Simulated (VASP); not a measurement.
Here is a VASP 6.6.1 calculation.

Contents of INCAR:

```
SYSTEM = SbSe2
PREC = Accurate
ENCUT = 500
EDIFF = 1E-6
ISMEAR = 0
SIGMA = 0.1
LREAL = .FALSE.
LASPH = .TRUE.
NELM = 120
ALGO = Normal
ISIF = 2
LWAVE = .FALSE.
LCHARG = .FALSE.
GGA = PE
NBANDS = 26
GGA_COMPAT = .FALSE.
```

The input KPOINTS:

```
Automatic mesh
0
G
  4 4 4
  0 0 0
```

File POSCAR:

```
SbSe2
1.0
    6.2427630920      0.0000000000      0.0000000000
    0.0000000000      6.4328472246      0.0000000000
    0.0000000000      0.0000000000      4.2018597734
Sb Se
2 4
Direct
    0.5000000000      0.5000000000      0.5000000000
    0.0000000000      0.0000000000      0.0000000000
    0.2250000000      0.8250000000      0.5000000000
    0.7250000000      0.6750000000      0.0000000000
    0.7750000000      0.1750000000      0.5000000000
    0.2750000000      0.3250000000      0.0000000000
```

Potentials or basis: VASP PAW PBE potentials, release 64 (Sb, Se).

Run with:

```bash
$ cat potpaw_PBE.64/Sb/POTCAR potpaw_PBE.64/Se/POTCAR > POTCAR
$ mpirun -np 1 vasp_std > vasp.out
```

(1) What does it give for the band gap on the k mesh?

(2) Predict the pressure.

(3) What does it give for the largest force?

Results:

(1) zero (bands 17 and 18 overlap by 1.46 eV).

(2) 2.6 GPa.

(3) 0.345 eV/Å.

Caveat: the k points lie up to 0.37 Å⁻¹ apart, too coarse for converged energies and pressures of a metal; spin-orbit coupling is left out, which moves the levels of the heavy elements.

The PBE single point behind this (6 atoms in its input) took 89 s (wall time) on one MPI rank of Intel Xeon 8481C. The host was shared with other jobs.
